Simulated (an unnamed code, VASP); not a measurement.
## Two plane-wave programs on Pb

File INCAR:

```
PREC = Accurate ; ENCUT = 600
EDIFF = 1E-7 ; ISMEAR = 0
SIGMA = 0.1 ; LREAL = False
LASPH = True ; NELM = 60
ALGO = Normal ; ISIF = 3
LWAVE = False ; LCHARG = False
GGA = PS ; IBRION = 2
NSW = 100 ; EDIFFG = -0.01
```

Contents of KPOINTS:

```
Automatic mesh
0
Gamma
  18 18 18
```

File POSCAR:

```
Pb
1.0
    3.1917453948      0.0000000000      0.0000000000
    0.0000000000      3.1917453948      0.0000000000
    0.0000000000      0.0000000000      3.1917453948
Pb
1
Direct
    0.0000000000      0.0000000000      0.0000000000
```

Input for the unnamed code:

```yaml
crystal:
  lattice:
    - [3.1917453948, 0.0, 0.0]
    - [0.0, 3.1917453948, 0.0]
    - [0.0, 0.0, 3.1917453948]
  atoms:
    - { symbol: Pb, position: [0.0, 0.0, 0.0] }
basis:
  ecutwfc: 420
kpoints:
  mp_grid: { grid: [18, 18, 18] }
hamiltonian:
  xc: pbesol
scf:
  occupations: { method: gaussian, width: 0.1 }
output:
  forces: true
  stress: true
  eigenvalues: true
relax:
  adjacent_minimum: "off"
  f_tol: 0.01
  max_steps: 80
  cell: { stress_tol: 0.05 }
```

Alike in both runs: task relaxation of cell and atoms; functional PBEsol; k mesh 18 × 18 × 18; occupations gaussian, width 0.1 eV; no spin polarisation.

|  | VASP | unnamed code |
| --- | --- | --- |
| version | VASP 6.6.1 | unnamed code |
| potentials or method | VASP PAW PBE potentials, release 64 (Pb_d) | scalar-relativistic, plane waves, PAW |
| plane-wave cutoff (eV) | 600 | 420 |
| valence electrons in the cell | 14 | 14 |

```csv
,VASP,unnamed code,unnamed code less VASP
"gap on the k mesh at the Fermi level, each at its own relaxed structure (eV)",none,none,-
relaxed volume (Å³/atom),32.23,32.20,-0.035
relaxed length of the cell vector where the two differ most in proportion (Å),3.182,3.181,-0.0012
```

VASP's potentials were made for PBE, not for PBEsol. A gap of «none» marks a metal or a gap that the smearing closes.

Spin-orbit coupling is off throughout.
